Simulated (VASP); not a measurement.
Here is a VASP 6.6.1 calculation.

Contents of INCAR:

```
SYSTEM = AlRu
ALGO = Normal
EDIFF = 1E-6
ENCUT = 500
GGA = CA
GGA_COMPAT = .FALSE.
ISIF = 2
ISMEAR = 0
LASPH = .TRUE.
LCHARG = .TRUE.
LELF = .TRUE.
LREAL = .FALSE.
LVHAR = .TRUE.
LWAVE = .FALSE.
NBANDS = 16
NELM = 120
PREC = Accurate
SIGMA = 0.1
```

KPOINTS

```
k-points
0
G
  14 14 14
  0 0 0
```

File POSCAR:

```
AlRu
1.0
    2.9538942550      0.0000000000      0.0000000000
    0.0000000000      2.9538942550      0.0000000000
    0.0000000000      0.0000000000      2.9538942550
Al Ru
1 1
Direct
    0.0000000000      0.0000000000      0.0000000000
    0.5000000000      0.5000000000      0.5000000000
```

Potentials or basis: VASP PAW LDA potentials, release 64 (Al, Ru_pv).

Launch:

```bash
$ cat potpaw_LDA.64/Al/POTCAR potpaw_LDA.64/Ru_pv/POTCAR > POTCAR
$ mpirun -np 1 vasp_std > vasp.out
```

Question: Estimate the pressure.

Answer: 0.6 GPa.

Question: Predict the band gap on the k mesh.

Answer: Zero (an odd number of electrons rules out a gap without spin polarisation).

Time and hardware: the LDA single point behind this (2 atoms in its input) took 16 s (wall time) on one MPI rank of Intel Xeon 8481C. The host was shared with other jobs, which can slow a run.
